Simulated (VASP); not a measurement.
# WC (P3m1) in VASP: single point with PBEsol

Aim: the single point of WC with PBEsol.

Everything below comes from runs of VASP 6.6.1. Logs are shortened: lines on timing, memory, paths and dates and some standing lists are left out, and cuts for length are marked.

## (1) The cell of the first run

It takes space group P3m1 (No. 156, trigonal). The conventional cell has a = 2.901 Å, b = 2.901 Å, c = 2.829 Å, α = 90.00°, β = 90.00°, γ = 120.00°. Within 3.0 Å of W (site symmetry 3m) lie 6 C at 2.14 to 2.24 Å and 8 W at 2.83 to 2.90 Å. Within 3.0 Å of C (site symmetry 3m) lie 6 W at 2.14 to 2.24 Å and 8 C at 2.83 to 2.90 Å.

## (2) Single point, PBEsol

INCAR reads:

```
SYSTEM = WC
PREC     = Accurate       ! precision mode
ENCUT    = 1300           ! plane-wave cutoff, eV
EDIFF    = 1E-6           ! SCF threshold, eV
ISMEAR   = 0              ! smearing method
SIGMA    = 0.15           ! smearing width, eV
LREAL    = .FALSE.        ! projectors in reciprocal space
LASPH    = .TRUE.         ! aspherical terms in the spheres
NELM     = 120            ! most SCF steps
ALGO     = Normal         ! electronic algorithm
ISIF     = 2              ! what is computed and relaxed
LWAVE    = .FALSE.        ! write WAVECAR
LCHARG   = .TRUE.         ! write CHGCAR
GGA      = PS             ! functional
LELF     = .TRUE.         ! ELF
LVHAR    = .TRUE.       
NBANDS   = 16             ! bands
GGA_COMPAT= .FALSE.
```

KPOINTS reads:

```
Automatic mesh
0
G
  18 18 16
  0 0 0
```

POSCAR reads:

```
WC
1.0
    2.9005014360      0.0000000000      0.0000000000
   -1.4502507180      2.5119079273      0.0000000000
    0.0000000000      0.0000000000      2.8290000000
W C
1 1
Direct
    0.0000000000      0.0000000000      0.0000000000
    0.6666666667      0.3333333333      0.4734888653
```

Potentials or basis: VASP PAW PBE potentials, release 64 (W_sv, C_h).

Launch:

```
> cat potpaw_PBE.64/W_sv/POTCAR potpaw_PBE.64/C_h/POTCAR > POTCAR
> mpirun -np 1 vasp_std > vasp.out
```

OUTCAR:

```text
SYSTEM = WC
   PREC = Accurate
   ENCUT = 1300
   EDIFF = 1E-6
   ISMEAR = 0
   LREAL = .FALSE.
   LASPH = .TRUE.
   NELM = 120
   ISIF = 2
   GGA = PS

 ion  position               nearest neighbor table
   1  0.000  0.000  0.000-   2 2.14   2 2.14   2 2.14   2 2.24   2 2.24   2 2.24
   2  0.667  0.333  0.473-   1 2.14   1 2.14   1 2.14   1 2.24   1 2.24   1 2.24

  LATTYP: Found a hexagonal cell.
 ALAT       =     2.9005014360
 C/A-ratio  =     0.9753485949

  Lattice vectors:

 A1 = (   2.9005014360,   0.0000000000,   0.0000000000)
 A2 = (  -1.4502507180,   2.5119079273,   0.0000000000)
 A3 = (   0.0000000000,   0.0000000000,   2.8290000000)

Analysis of symmetry for initial positions (statically):
=====================================================================
 Subroutine PRICEL returns:
 Original cell was already a primitive cell.

 Routine SETGRP: Setting up the symmetry group for a
 hexagonal supercell.

 Subroutine GETGRP returns: Found  6 space group operations
 (whereof  6 operations were pure point group operations)
 out of a pool of 24 trial point group operations.

The static configuration has the point symmetry C_3v.

Analysis of symmetry for dynamics (positions and initial velocities):
=====================================================================
 Subroutine PRICEL returns:
 Original cell was already a primitive cell.

 Routine SETGRP: Setting up the symmetry group for a
 hexagonal supercell.

 Subroutine GETGRP returns: Found  6 space group operations
 (whereof  6 operations were pure point group operations)
 out of a pool of 24 trial point group operations.

The dynamic configuration has the point symmetry C_3v.

 Subroutine INISYM returns: Found  6 space group operations
 (whereof  6 operations are pure point group operations),
 and found     1 'primitive' translations

----------------------------------------------------------------------------------------

                                     Primitive cell

  volume of cell :      20.6115

  direct lattice vectors                    reciprocal lattice vectors
     2.900501436  0.000000000  0.000000000     0.344767973  0.199051882  0.000000000
    -1.450250718  2.511907927  0.000000000     0.000000000  0.398103764  0.000000000
     0.000000000  0.000000000  2.829000000     0.000000000  0.000000000  0.353481796

  length of vectors
     2.900501436  2.900501436  2.829000000     0.398103764  0.398103764  0.353481796

  position of ions in fractional coordinates (direct lattice)
     0.000000000  0.000000000  0.000000000
     0.666666667  0.333333333  0.473488865

  ion indices of the primitive-cell ions
   primitive index   ion index
                 1           1
                 2           2

----------------------------------------------------------------------------------------

 KPOINTS: Automatic mesh

Automatic generation of k-mesh.
 Grid dimensions read from file:
 generate k-points for:   18   18   16

 Generating k-lattice:

  Cartesian coordinates                     Fractional coordinates (reciprocal lattice)
     0.019153776  0.011058438  0.000000000     0.055555556  0.000000000  0.000000000
     0.000000000  0.022116876  0.000000000     0.000000000  0.055555556  0.000000000
     0.000000000  0.000000000  0.022092612     0.000000000  0.000000000  0.062500000

  Length of vectors
     0.022116876  0.022116876  0.022092612

  Shift w.r.t. Gamma in fractional coordinates (k-lattice)
     0.000000000  0.000000000  0.000000000

 Subroutine IBZKPT returns following result:
 ===========================================

 Found    522 irreducible k-points:

 Following reciprocal coordinates:
            Coordinates               Weight
  0.000000  0.000000  0.000000      1.000000
  0.055556  0.000000  0.000000      6.000000
  0.111111  0.000000  0.000000      6.000000
  0.166667  0.000000  0.000000      6.000000
  0.222222 -0.000000  0.000000      6.000000
  0.277778  0.000000  0.000000      6.000000
[... 16 lines left out ...]
  0.333333  0.111111  0.000000     12.000000
  0.388889  0.111111  0.000000     12.000000
 [... further k-points ...]
   k-points           NKPTS =    522   k-points in BZ     NKDIM =    522   number of bands    NBANDS=     16
   number of dos      NEDOS =    301   number of ions     NIONS =      2
   total plane-waves  NPLWV =  46656
   dimension x,y,z NGX =    36 NGY =   36 NGZ =   36
   dimension x,y,z NGXF=    72 NGYF=   72 NGZF=   72
   ions per type =               1   1
   NGX,Y,Z   is equivalent  to a cutoff of  20.63, 20.63, 21.16 a.u.
   NGXF,Y,Z  is equivalent  to a cutoff of  41.27, 41.27, 42.31 a.u.
 SYSTEM =  WC
   PREC   = accura    normal or accurate (medium, high low for compatibility)
   ISTART =      0    job   : 0-new  1-cont  2-samecut
   ICHARG =      2    charge: 1-file 2-atom 10-const
   ISPIN  =      1    spin polarized calculation?
   LNONCOLLINEAR =      F non collinear calculations
   LSORBIT =      F    spin-orbit coupling
   LASPH  =      T    aspherical Exc in radial PAW
   ENCUT  = 1300.0 eV  95.55 Ry    9.77 a.u.   8.53  8.53  8.32*2*pi/ulx,y,z
   NELM   =    120;   NELMIN=  2; NELMDL= -5     # of ELM steps
   EDIFF  = 0.1E-05   stopping-criterion for ELM
   LREAL  =      F    real-space projection
   EDIFFG = 0.1E-04   stopping-criterion for IOM
   NSW    =      0    number of steps for IOM
   IBRION =     -1    ionic relax: 0-MD 1-quasi-New 2-CG
   NFREE  =      0    steps in history (QN), initial steepest desc. (CG)
   ISIF   =      2    stress and relaxation
   ISYM   =      2    0-nonsym 1-usesym 2-fastsym
   POTIM  = 0.5000    time-step for ionic-motion
   TEBEG  =    0.0;   TEEND  =   0.0 temperature during run
   PSTRESS=    0.0 pullay stress
   NELECT =      18.0000    total number of electrons
   NUPDOWN=      -1.0000    fix difference up-down
   EMIN   =  10.00;   EMAX   =-10.00  energy-range for DOS
   EFERMI =   0.00;   METHOD = LEGACY
   ISMEAR =     0;   SIGMA  =   0.15  broadening in eV -4-tet -1-fermi 0-gaus
   EFERMI_NEDOS =   21; number of points for ismear=-14 and -15
   IALGO  =     38    algorithm
   IMIX   =      4    mixing-type and parameters
     AMIX     =   0.40;   BMIX     =  1.00
     AMIX_MAG =   1.60;   BMIX_MAG =  1.00
  volume/ion in A,a.u.               =      10.31        69.55
  Fermi-wavevector in a.u.,A,eV,Ry     =   1.564813  2.957068 33.315762  2.448639
  Thomas-Fermi vector in A             =   2.667381
   LORBIT       =      0    0 simple, 1 ext, 2 COOP (PROOUT), +10 PAW based schemes
   GGA     = PS    functional components
   LHFCALC =     F    Hartree Fock is set to
   AEXX    =    0.0000 exact exchange contribution
   IVDW    =     0    specifies the selected vdW correction
   LEPSILON=     F    determine dielectric tensor
   LRPA    =     F    only Hartree local field effects (RPA)
 non-spin polarized calculation
 Gauss-broadening in eV      SIGMA  =   0.15
  energy-cutoff  :     1300.00
  volume of cell :       20.61
 maximum number of plane-waves:      2248
 NGX is ok and might be reduce to    36

 number of electron      18.0000000 magnetization

 Free energy of the ion-electron system (eV)
  ---------------------------------------------------
  ext. energy  EPLUGINS =         0.00000000
  ---------------------------------------------------
  free energy    TOTEN  =       -23.86715423 eV

  energy without entropy =      -23.86345518  energy(sigma->0) =      -23.86530471

 E-fermi :  11.3694     XC(G=0): -14.0009

 val. band max:       11.3348788934   @ k =   0.0000   0.4444   0.4375
 cond. band min:      11.3767875502   @ k =   0.0556   0.0000   0.2500
 fundamental gap:      0.0419086567
 Fermi energy:        11.3694404923

 k-point     1 :       0.0000    0.0000    0.0000
  band No.  band energies     occupation
      1     -62.5461      2.00000
      2     -26.5324      2.00000
      3     -26.4329      2.00000
      4     -26.4329      2.00000
      5      -3.1149      2.00000
      6       6.9238      2.00000
[... 8 lines left out ...]
     15      25.5749      0.00000
     16      28.1344      0.00000

 k-point     2 :       0.0556    0.0000    0.0000
  band No.  band energies     occupation
      1     -62.5442      2.00000
      2     -26.5290      2.00000
      3     -26.4597      2.00000
      4     -26.4390      2.00000
      5      -3.0319      2.00000
      6       6.9529      2.00000
[... 8 lines left out ...]
     15      25.4124      0.00000
     16      28.3066      0.00000

 k-point     3 :       0.1111    0.0000    0.0000
  band No.  band energies     occupation
      1     -62.5390      2.00000
      2     -26.5374      2.00000
      3     -26.5183      2.00000
      4     -26.4564      2.00000
      5      -2.7895      2.00000
      6       6.9280      2.00000
[... 8 lines left out ...]
     15      25.1359      0.00000
     16      28.8031      0.00000

 k-point     4 :       0.1667    0.0000    0.0000
  band No.  band energies     occupation
      1     -62.5309      2.00000
      2     -26.6528      2.00000
      3     -26.5037      2.00000
      4     -26.4829      2.00000
      5      -2.4070      2.00000
      6       6.5734      2.00000
[... 8 lines left out ...]
     15      24.9959      0.00000
     16      29.5699      0.00000
[... 324 lines left out ...]
 k-point    22 :       0.2778    0.1111    0.0000
  band No.  band energies     occupation
      1     -62.4980      2.00000
      2     -27.0685      2.00000
      3     -26.6319      2.00000
      4     -26.4411      2.00000
      5      -0.5911      2.00000
      6       4.9936      2.00000
[... 8 lines left out ...]
     15      26.5094      0.00000
     16      27.9840      0.00000

 k-point    23 :       0.3333    0.1111    0.0000
  band No.  band energies     occupation
      1     -62.4904      2.00000
      2     -27.1614      2.00000
      3     -26.6651      2.00000
      4     -26.4266      2.00000
      5      -0.0736      2.00000
      6       4.6651      2.00000
[... 8 lines left out ...]
     15      26.0947      0.00000
     16      28.1233      0.00000

 k-point    24 :       0.3889    0.1111    0.0000
  band No.  band energies     occupation
      1     -62.4855      2.00000
      2     -27.2213      2.00000
      3     -26.6867      2.00000
      4     -26.4171      2.00000
      5       0.3029      2.00000
      6       4.4500      2.00000
[... 8 lines left out ...]
     15      25.2313      0.00000
     16      28.7919      0.00000

 [... further k-points ...]

------------------------ aborting loop because EDIFF is reached ----------------------------------------

  FORCE on cell =-STRESS in cart. coord.  units (eV):
  Direction    XX          YY          ZZ          XY          YZ          ZX
  --------------------------------------------------------------------------------------
  -------------------------------------------------------------------------------------
  Total        0.1838830      0.1838830      0.2967725     -0.0000000      0.0000000      0.0000000
  in kB       14.2936258     14.2936258     23.0687757     -0.0000000      0.0000000      0.0000000
  external PRESSURE =      17.2186758 kB  Pullay stress =       0.0000000 kB

 VOLUME and BASIS-vectors are now :
 -----------------------------------------------------------------------------
  energy-cutoff  :     1300.00
  volume of cell :       20.61
      direct lattice vectors                 reciprocal lattice vectors
     2.900501436  0.000000000  0.000000000     0.344767973  0.199051882  0.000000000
    -1.450250718  2.511907927  0.000000000     0.000000000  0.398103764  0.000000000
     0.000000000  0.000000000  2.829000000     0.000000000  0.000000000  0.353481796

 POSITION                                       TOTAL-FORCE (eV/Angst)
 -----------------------------------------------------------------------------------
      0.00000      0.00000      0.00000        -0.000000      0.000000     -1.097268
      1.45025      0.83730      1.33950         0.000000     -0.000000      1.097268
 -----------------------------------------------------------------------------------
    total drift:                               -0.000000      0.000000      0.000328

  FREE ENERGIE OF THE ION-ELECTRON SYSTEM (eV)
  ---------------------------------------------------
  free  energy   TOTEN  =       -23.8671542339 eV

  energy  without entropy=      -23.8634551780  energy(sigma->0) =      -23.86530471
```

Run time: 3.5 min. Hardware: 1 thread of Intel Xeon 6975P-C (Granite Rapids), shared host; peak memory 0.76 GiB.

Results:

| Quantity | Value |
| --- | --- |
| Free energy | -23.8672 eV |
| Pressure | 1.7 GPa |
| Largest force | 1.097 eV/Å |
| Band gap on the k mesh | zero (bands 9 and 10 overlap by 1.20 eV) |

Forces on the atoms (eV/Å):
```
W    0.000  0.000 -1.097
C    0.000  0.000  1.097
```

Caveat: the cell differs from its parent crystal (all C atoms moved +0.075 Å, as atom 2 towards its neighbour atom 2 (C) at 2.829 Å); the PAW data sets were made with another functional, which shifts forces and pressure a little; spin-orbit coupling is left out, which moves the levels of the heavy elements.

The gap in the log of VASP goes by the Fermi energy; the results here count the filled bands.